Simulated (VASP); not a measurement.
YbH3, 4 atoms in the cell. Symmetry: Fm-3m, No. 225, cubic system. Conventional cell: a = 5.173 Å, b = 5.173 Å, c = 5.173 Å, α = 90.00°, β = 90.00°, γ = 90.00°. Yb (site symmetry m-3m) has 14 H at 2.24 to 2.59 Å within 3.0 Å. H (site symmetry -43m) has 4 Yb at 2.24 Å and 10 H at 2.24 to 2.59 Å within 3.0 Å. Within 3.0 Å of H (site symmetry m-3m) lie 8 H at 2.24 Å and 6 Yb at 2.59 Å. 

* Program: VASP 6.6.1
* Task: single point
* Functional: PBE
* Potentials or basis: VASP PAW PBE potentials, release 64 (Yb, H)
* Cutoff: 600 eV
* k mesh: 7 × 7 × 7
* Occupations: gaussian, width 0.1 eV
* Spin: no spin polarisation
* Dipole correction: no
* Further INCAR settings: ALGO = Normal; EDIFF = 1e-06; NBANDS = 22

Potentials or basis: VASP PAW PBE potentials, release 64 (Yb, H).

Run with:

```bash
$ cat potpaw_PBE.64/Yb/POTCAR potpaw_PBE.64/H/POTCAR > POTCAR
$ mpirun -np 1 vasp_std > vasp.out
```

Hardware: 1 thread of Intel Xeon 8481C, with other jobs on the host.

Question: Estimate the wall time of this run.

Answer: Run time: 70 s on 1 thread of Intel Xeon 8481C, on a shared host, peak memory 0.19 GiB. Counts: scf iterations 22, k points 20.
